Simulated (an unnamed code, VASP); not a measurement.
One calculation of Si2Mo, two programs

```
Si Mo
1.0
    -1.51704    1.63496    3.93050
     1.63496   -1.51704    3.93050
     1.56504    1.56504   -3.88250
Si Mo
2 1
Direct
  0.33300 0.33300 0.00000
  0.66700 0.66700 0.00000
  0.00000 0.00000 0.00000
```

Change from the starting cell: equal xy, yz and zx shear strains of +3 %.

Alike in both runs: task single point; functional PBE; k mesh 12 × 12 × 16; occupations fermi-dirac, width 0.03 eV; no spin polarisation.

|  | VASP | unnamed code |
| --- | --- | --- |
| version | VASP 6.6.1 | unnamed code |
| potentials or method | VASP PAW PBE potentials, release 64 (Si, Mo_sv), cutoff 520 eV | all-electron LAPW, scalar-relativistic |

The unnamed code gave:

```
pressure (GPa)                                                : 2.9
traceless stress, the component that is largest in VASP (GPa) : -5.69
rms of the force components (eV/Å)                            : 0.125
```

Which values does VASP return?

Pressure (GPa): 3.0; traceless stress, the component that is largest in VASP (GPa): -5.69; rms of the force components (eV/Å): 0.123.

Atom by atom the forces differ by 0.002 eV/Å (rms over components). The unnamed code ran all-electron here, and VASP with PAW potentials.

Time and hardware:

- unnamed code: 164 s of wall time on 1 thread of an Arm Neoverse V1, started by `dft run input.yaml --threads 1 --pin off --max-ram 6144MiB --backend cpu --events-out ev --progress --plain --runs-dir out`.

Each run was timed once on a shared host, so it is rough. A time includes anything else that the run computed. The unnamed code was a development build. These times show the scale of the cost.
